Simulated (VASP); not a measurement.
A run of VASP 6.6.1 is set up as follows.

The input INCAR:

```
SYSTEM = Si5CN8
ALGO = Normal
EDIFF = 1E-6
ENCUT = 520
GGA = PE
ISIF = 2
ISMEAR = -1
LASPH = .TRUE.
LCHARG = .FALSE.
LREAL = .FALSE.
LWAVE = .FALSE.
NBANDS = 45
NELM = 100
PREC = Accurate
SIGMA = 0.02
```

Contents of KPOINTS:

```
k-points
0
G
  4 8 4
  0 0 0
```

Contents of POSCAR:

```
Si5CN8
1.0
    7.4769231052      0.0000000000      0.0322798851
    0.0000000000      2.8709861439      0.0000000000
   -3.7105063471      0.0000000000      6.4529904534
Si C N
5 1 8
Direct
    0.5891718630      0.5000000000      0.8277464349
    0.8227643805      0.0000000000      0.2333793029
    0.7855623568      0.0000000000      0.6043705801
    0.2268062551      0.5000000000      0.4080300261
    0.3969310432      0.0000000000      0.1582923197
    0.1940478056      0.5000000000      0.7745891517
    0.3200195259      0.5000000000      0.6758723688
    0.6599341562      0.0000000000      0.3331963813
    0.7087830989      0.5000000000      0.6789751940
    0.6620822955      0.0000000000      0.9707589696
    0.0553650476      0.0000000000      0.7096146562
    0.9654393935      0.5000000000      0.2963779021
    0.2973320575      0.0000000000      0.3278059695
    0.3157607207      0.5000000000      0.0009907430
```

Potentials or basis: VASP PAW PBE potentials, release 64 (Si, C, N).

The run is started by

```sh
$ cat potpaw_PBE.64/Si/POTCAR potpaw_PBE.64/C/POTCAR potpaw_PBE.64/N/POTCAR > POTCAR
$ mpirun -np 1 vasp_std > vasp.out
```

Q: What does it give for the largest force?

A: 0.063 eV/Å.

Q: Estimate the pressure.

A: -0.2 GPa.

Q: Estimate the band gap on the k mesh.

A: 1.90 eV (least direct gap 2.24 eV).

Forces in eV/Å, atoms in the order of the input:
```
Si   0.004  0.000 -0.008
Si   0.000  0.000 -0.007
Si  -0.001  0.000 -0.001
Si   0.001  0.000  0.004
Si  -0.004  0.000  0.004
C   -0.042  0.000 -0.024
N    0.057  0.000 -0.026
N    0.005  0.000  0.000
N   -0.004  0.000  0.004
N    0.002  0.000  0.004
N   -0.014  0.000 -0.005
N   -0.004  0.000 -0.001
N   -0.002  0.000  0.000
N    0.000  0.000  0.055
```

A k mesh can miss the band edges.

The PBE single point behind this (14 atoms in its input) took 3 min of wall time on one MPI rank of AMD EPYC 9R45 (Zen 5). The host was shared, so the time is rough.
